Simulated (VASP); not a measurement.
Write the native input for VASP 6.6.1 that does the following.

```yaml
Task: single point
Functional: PBEsol
Potentials_or_basis: VASP PAW PBE potentials, release 64 (In_d, Sb)
Cutoff: 500 eV
k_mesh: 10 × 8 × 10
Occupations: gaussian, width 0.1 eV
Spin: no spin polarisation
Dipole_correction: no
Further_INCAR_settings: ALGO = Normal; EDIFF = 1e-06; NBANDS = 26
```

The structure of InSb lies in POSCAR:

```
InSb
1.0
    4.5529599307      0.0000000000      0.0000000000
    0.0000000000      6.4388576829      0.0000000000
    0.0000000000      0.0000000000      4.6521581163
In Sb
2 2
Direct
    0.0000000000      0.0019322423      0.0000000000
    0.5000000000      0.5019322423      0.5000000000
    0.0000000000      0.2480677577      0.5000000000
    0.5000000000      0.7480677577      0.0000000000
```

The input as run:

INCAR

```
SYSTEM = InSb
ALGO     = Normal         ! electronic algorithm
EDIFF    = 1E-6           ! SCF threshold, eV
ENCUT    = 500            ! plane-wave cutoff, eV
GGA      = PS             ! functional
GGA_COMPAT= .False.      
ISIF     = 2              ! what is computed and relaxed
ISMEAR   = 0              ! smearing method
LASPH    = .True.         ! aspherical terms in the spheres
LCHARG   = .False.        ! write CHGCAR
LREAL    = .False.        ! projectors in reciprocal space
LWAVE    = .False.        ! write WAVECAR
NBANDS   = 26             ! bands
NELM     = 120            ! most SCF steps
PREC     = Accurate       ! precision mode
SIGMA    = 0.1            ! smearing width, eV
```

KPOINTS

```
k-points
0
Gamma
  10 8 10
  0 0 0
```

Potentials or basis: VASP PAW PBE potentials, release 64 (In_d, Sb).

Command:

```bash
$ cat potpaw_PBE.64/In_d/POTCAR potpaw_PBE.64/Sb/POTCAR > POTCAR
$ mpirun -np 1 vasp_std > vasp.out
```

It gave:

- Pressure: 0.7 GPa
- Band gap on the k mesh: 0.02 eV

Caveat: the smearing spreads over this small gap; semilocal functionals underestimate gaps, and a narrow one can read as zero; the PAW data sets were made with another functional, which shifts forces and pressure a little; spin-orbit coupling is left out, which moves the levels of the heavy elements.

Run time: 11 min on 1 thread of AMD EPYC 9755 128-Core Processor, with other jobs on the host, peak memory 0.59 GiB.
